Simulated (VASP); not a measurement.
# Cs in VASP: single point with PBE

Aim: the single point of Cs with PBE.

Everything below comes from runs of VASP 6.6.1. Logs are shortened: lines on timing, memory, paths and dates and some standing lists are left out, and cuts for length are marked.

### Step 1. The cell of the first run

The cell holds a sublattice, 2 atoms: a = 7.891 Å, b = 7.891 Å, c = 7.891 Å, α = 60.00°, β = 60.00°, γ = 60.00°.

### Step 2. Single point, PBE

INCAR

```
SYSTEM = Cs
  ALGO = Normal
  EDIFF = 1E-6
  ENCUT = 400
  GGA = PE
  GGA_COMPAT = .False.
  ISIF = 2
  ISMEAR = 0
  LASPH = .True.
  LCHARG = .False.
  LREAL = .False.
  LWAVE = .False.
  NBANDS = 16
  NELM = 120
  PREC = Accurate
  SIGMA = 0.1
```

KPOINTS

```
k-points
0
Gamma
  4 4 4
  0 0 0
```

POSCAR

```
Cs
1.0
    0.0000000000      5.5795440000      5.5795440000
    5.5795440000      0.0000000000      5.5795440000
    5.5795440000      5.5795440000      0.0000000000
Cs
2
Direct
    0.7500000000      0.7500000000      0.7500000000
    0.2500000000      0.2500000000      0.2500000000
```

Potentials or basis: VASP PAW PBE potentials, release 64 (Cs_sv).

On the command line:

```
> cat potpaw_PBE.64/Cs_sv/POTCAR > POTCAR
> mpirun -np 1 vasp_std > vasp.out
```

OUTCAR:

```text
SYSTEM = Cs
   EDIFF = 1E-6
   ENCUT = 400
   GGA = PE
   ISIF = 2
   ISMEAR = 0
   LASPH = .True.
   LREAL = .False.
   NELM = 120
   PREC = Accurate

 ion  position               nearest neighbor table
   1  0.750  0.750  0.750-
   2  0.250  0.250  0.250-

  LATTYP: Found a face centered cubic cell.
 ALAT       =    11.1590880000

  Lattice vectors:

 A1 = (   0.0000000000,   5.5795440000,   5.5795440000)
 A2 = (   5.5795440000,   0.0000000000,   5.5795440000)
 A3 = (   5.5795440000,   5.5795440000,   0.0000000000)

Analysis of symmetry for initial positions (statically):
=====================================================================
 Subroutine PRICEL returns following result:

  LATTYP: Found a simple cubic cell.
 ALAT       =     5.5795440000

  Lattice vectors:

 A1 = (  -5.5795440000,   0.0000000000,   0.0000000000)
 A2 = (   0.0000000000,   0.0000000000,   5.5795440000)
 A3 = (   0.0000000000,   5.5795440000,   0.0000000000)

   2 primitive cells build up your supercell.

 Routine SETGRP: Setting up the symmetry group for a
 face centered cubic supercell.

 Subroutine GETGRP returns: Found 48 space group operations
 (whereof 48 operations were pure point group operations)
 out of a pool of 48 trial point group operations.

The static configuration has the point symmetry O_h .

Analysis of symmetry for dynamics (positions and initial velocities):
=====================================================================
 Subroutine PRICEL returns following result:

  LATTYP: Found a simple cubic cell.
 ALAT       =     5.5795440000

  Lattice vectors:

 A1 = (  -5.5795440000,   0.0000000000,   0.0000000000)
 A2 = (   0.0000000000,   0.0000000000,   5.5795440000)
 A3 = (   0.0000000000,   5.5795440000,   0.0000000000)

   2 primitive cells build up your supercell.

 Routine SETGRP: Setting up the symmetry group for a
 face centered cubic supercell.

 Subroutine GETGRP returns: Found 48 space group operations
 (whereof 48 operations were pure point group operations)
 out of a pool of 48 trial point group operations.

The dynamic configuration has the point symmetry O_h .

 Subroutine INISYM returns: Found 48 space group operations
 (whereof 48 operations are pure point group operations),
 and found     2 'primitive' translations

----------------------------------------------------------------------------------------

                                     Primitive cell

  volume of cell :     173.6985

  direct lattice vectors                    reciprocal lattice vectors
    -5.579544000  0.000000000  0.000000000    -0.179226116  0.000000000  0.000000000
     0.000000000  0.000000000  5.579544000     0.000000000  0.000000000  0.179226116
     0.000000000  5.579544000  0.000000000     0.000000000  0.179226116  0.000000000

  length of vectors
     5.579544000  5.579544000  5.579544000     0.179226116  0.179226116  0.179226116

  position of ions in fractional coordinates (direct lattice)
     0.500000000  0.500000000  0.500000000

  ion indices of the primitive-cell ions
   primitive index   ion index
                 1           1

----------------------------------------------------------------------------------------

 KPOINTS: k-points

Automatic generation of k-mesh.
 Grid dimensions read from file:
 generate k-points for:    4    4    4

 Generating k-lattice:

  Cartesian coordinates                     Fractional coordinates (reciprocal lattice)
    -0.022403264  0.022403264  0.022403264     0.250000000  0.000000000  0.000000000
     0.022403264 -0.022403264  0.022403264     0.000000000  0.250000000  0.000000000
     0.022403264  0.022403264 -0.022403264     0.000000000  0.000000000  0.250000000

  Length of vectors
     0.038803592  0.038803592  0.038803592

  Shift w.r.t. Gamma in fractional coordinates (k-lattice)
     0.000000000  0.000000000  0.000000000

 Subroutine IBZKPT returns following result:
 ===========================================

 Found      8 irreducible k-points:

 Following reciprocal coordinates:
            Coordinates               Weight
  0.000000  0.000000  0.000000      1.000000
  0.250000  0.000000  0.000000      8.000000
  0.500000  0.000000  0.000000      4.000000
  0.250000  0.250000  0.000000      6.000000
  0.500000  0.250000  0.000000     24.000000
 -0.250000  0.250000  0.000000     12.000000
  0.500000  0.500000  0.000000      3.000000
 -0.250000  0.500000  0.250000      6.000000
   k-points           NKPTS =      8   k-points in BZ     NKDIM =      8   number of bands    NBANDS=     16
   number of dos      NEDOS =    301   number of ions     NIONS =      2
   total plane-waves  NPLWV = 157464
   dimension x,y,z NGX =    54 NGY =   54 NGZ =   54
   dimension x,y,z NGXF=   108 NGYF=  108 NGZF=  108
   ions per type =               2
   NGX,Y,Z   is equivalent  to a cutoff of  11.38, 11.38, 11.38 a.u.
   NGXF,Y,Z  is equivalent  to a cutoff of  22.75, 22.75, 22.75 a.u.
 SYSTEM =  Cs
   PREC   = accura    normal or accurate (medium, high low for compatibility)
   ISTART =      0    job   : 0-new  1-cont  2-samecut
   ICHARG =      2    charge: 1-file 2-atom 10-const
   ISPIN  =      1    spin polarized calculation?
   LNONCOLLINEAR =      F non collinear calculations
   LSORBIT =      F    spin-orbit coupling
   LASPH  =      T    aspherical Exc in radial PAW
   ENCUT  =  400.0 eV  29.40 Ry    5.42 a.u.  12.87 12.87 12.87*2*pi/ulx,y,z
   NELM   =    120;   NELMIN=  2; NELMDL= -5     # of ELM steps
   EDIFF  = 0.1E-05   stopping-criterion for ELM
   LREAL  =      F    real-space projection
   EDIFFG = 0.1E-04   stopping-criterion for IOM
   NSW    =      0    number of steps for IOM
   IBRION =     -1    ionic relax: 0-MD 1-quasi-New 2-CG
   NFREE  =      0    steps in history (QN), initial steepest desc. (CG)
   ISIF   =      2    stress and relaxation
   ISYM   =      2    0-nonsym 1-usesym 2-fastsym
   POTIM  = 0.5000    time-step for ionic-motion
   TEBEG  =    0.0;   TEEND  =   0.0 temperature during run
   PSTRESS=    0.0 pullay stress
   NELECT =      18.0000    total number of electrons
   NUPDOWN=      -1.0000    fix difference up-down
   EMIN   =  10.00;   EMAX   =-10.00  energy-range for DOS
   EFERMI =   0.00;   METHOD = LEGACY
   ISMEAR =     0;   SIGMA  =   0.10  broadening in eV -4-tet -1-fermi 0-gaus
   EFERMI_NEDOS =   21; number of points for ismear=-14 and -15
   IALGO  =     38    algorithm
   IMIX   =      4    mixing-type and parameters
     AMIX     =   0.40;   BMIX     =  1.00
     AMIX_MAG =   1.60;   BMIX_MAG =  1.00
  volume/ion in A,a.u.               =     173.70      1172.18
  Fermi-wavevector in a.u.,A,eV,Ry     =   0.610319  1.153336  5.068026  0.372489
  Thomas-Fermi vector in A             =   1.665837
   LORBIT       =      0    0 simple, 1 ext, 2 COOP (PROOUT), +10 PAW based schemes
   GGA     = PE    functional components
   LHFCALC =     F    Hartree Fock is set to
   AEXX    =    0.0000 exact exchange contribution
   IVDW    =     0    specifies the selected vdW correction
   LEPSILON=     F    determine dielectric tensor
   LRPA    =     F    only Hartree local field effects (RPA)
 non-spin polarized calculation
 Gauss-broadening in eV      SIGMA  =   0.10
  energy-cutoff  :      400.00
  volume of cell :      347.40
 maximum number of plane-waves:      6346
 NGX is ok and might be reduce to    54
   NGX = 25   NGY = 25   NGZ = 25

 number of electron      18.0000002 magnetization

 Free energy of the ion-electron system (eV)
  ---------------------------------------------------
  ext. energy  EPLUGINS =         0.00000000
  ---------------------------------------------------
  free energy    TOTEN  =        -1.45380570 eV

  energy without entropy =       -1.44582875  energy(sigma->0) =       -1.44981722

 E-fermi :  -0.2458     XC(G=0):  -4.4549

 val. band max:       -0.5737843058   @ k =   0.5000   0.5000   0.0000
 cond. band min:      -0.1664530903   @ k =  -0.2500   0.5000   0.2500
 fundamental gap:      0.4073312155
 Fermi energy:        -0.2458145045

 k-point     1 :       0.0000    0.0000    0.0000
  band No.  band energies     occupation
      1     -24.5664      2.00000
      2     -24.5622      2.00000
      3     -11.3759      2.00000
      4     -11.3759      2.00000
      5     -11.3759      2.00000
      6     -11.3331      2.00000
[... 8 lines left out ...]
     15       2.3947      0.00000
     16       2.4237      0.00000

 k-point     2 :       0.2500    0.0000    0.0000
  band No.  band energies     occupation
      1     -24.5657      2.00000
      2     -24.5628      2.00000
      3     -11.3704      2.00000
      4     -11.3698      2.00000
      5     -11.3698      2.00000
      6     -11.3402      2.00000
[... 8 lines left out ...]
     15       1.6344      0.00000
     16       2.1599      0.00000

 k-point     3 :       0.5000    0.0000    0.0000
  band No.  band energies     occupation
      1     -24.5643      2.00000
      2     -24.5643      2.00000
      3     -11.3562      2.00000
      4     -11.3562      2.00000
      5     -11.3549      2.00000
      6     -11.3549      2.00000
[... 8 lines left out ...]
     15       1.5721      0.00000
     16       1.5721      0.00000

 k-point     4 :       0.2500    0.2500    0.0000
  band No.  band energies     occupation
      1     -24.5657      2.00000
      2     -24.5629      2.00000
      3     -11.3787      2.00000
      4     -11.3787      2.00000
      5     -11.3605      2.00000
      6     -11.3502      2.00000
[... 8 lines left out ...]
     15       1.1709      0.00000
     16       2.4153      0.00000

 k-point     5 :       0.5000    0.2500    0.0000
  band No.  band energies     occupation
      1     -24.5648      2.00000
      2     -24.5638      2.00000
      3     -11.3779      2.00000
      4     -11.3741      2.00000
      5     -11.3737      2.00000
      6     -11.3367      2.00000
[... 8 lines left out ...]
     15       1.5964      0.00000
     16       1.9993      0.00000

 k-point     6 :      -0.2500    0.2500    0.0000
  band No.  band energies     occupation
      1     -24.5650      2.00000
      2     -24.5636      2.00000
      3     -11.3816      2.00000
      4     -11.3583      2.00000
      5     -11.3574      2.00000
      6     -11.3531      2.00000
[... 8 lines left out ...]
     15       1.7143      0.00000
     16       1.8626      0.00000

 k-point     7 :       0.5000    0.5000    0.0000
  band No.  band energies     occupation
      1     -24.5650      2.00000
      2     -24.5636      2.00000
      3     -11.3875      2.00000
      4     -11.3815      2.00000
      5     -11.3815      2.00000
      6     -11.3286      2.00000
[... 8 lines left out ...]
     15       1.3470      0.00000
     16       2.1907      0.00000

 k-point     8 :      -0.2500    0.5000    0.2500
  band No.  band energies     occupation
      1     -24.5643      2.00000
      2     -24.5643      2.00000
      3     -11.3845      2.00000
      4     -11.3845      2.00000
      5     -11.3552      2.00000
      6     -11.3552      2.00000
[... 8 lines left out ...]
     15       1.6000      0.00000
     16       1.6000      0.00000

------------------------ aborting loop because EDIFF is reached ----------------------------------------

  FORCE on cell =-STRESS in cart. coord.  units (eV):
  Direction    XX          YY          ZZ          XY          YZ          ZX
  --------------------------------------------------------------------------------------
  -------------------------------------------------------------------------------------
  Total       -0.6029046     -0.6029046     -0.6029046      0.0000000      0.0000000     -0.0000000
  in kB       -2.7805651     -2.7805651     -2.7805651      0.0000000      0.0000000     -0.0000000
  external PRESSURE =      -2.7805651 kB  Pullay stress =       0.0000000 kB

 VOLUME and BASIS-vectors are now :
 -----------------------------------------------------------------------------
  energy-cutoff  :      400.00
  volume of cell :      347.40
      direct lattice vectors                 reciprocal lattice vectors
     0.000000000  5.579544000  5.579544000    -0.089613058  0.089613058  0.089613058
     5.579544000  0.000000000  5.579544000     0.089613058 -0.089613058  0.089613058
     5.579544000  5.579544000  0.000000000     0.089613058  0.089613058 -0.089613058

 POSITION                                       TOTAL-FORCE (eV/Angst)
 -----------------------------------------------------------------------------------
      8.36932      8.36932      8.36932        -0.000000      0.000000     -0.000000
      2.78977      2.78977      2.78977         0.000000     -0.000000      0.000000
 -----------------------------------------------------------------------------------
    total drift:                                0.000000      0.000000      0.000000

  FREE ENERGIE OF THE ION-ELECTRON SYSTEM (eV)
  ---------------------------------------------------
  free  energy   TOTEN  =        -1.4538057030 eV

  energy  without entropy=       -1.4458287455  energy(sigma->0) =       -1.44981722
```

Wall time 86 s (1 thread of Intel Xeon 8259CL, shared host); peak memory 0.37 GiB.

Results:

```
Free energy            : -1.4538 eV
Pressure               : -0.3 GPa
Band gap on the k mesh : zero (bands 9 and 10 overlap by 0.43 eV)
```

Caveat: spin-orbit coupling is left out, which moves the levels of the heavy elements.
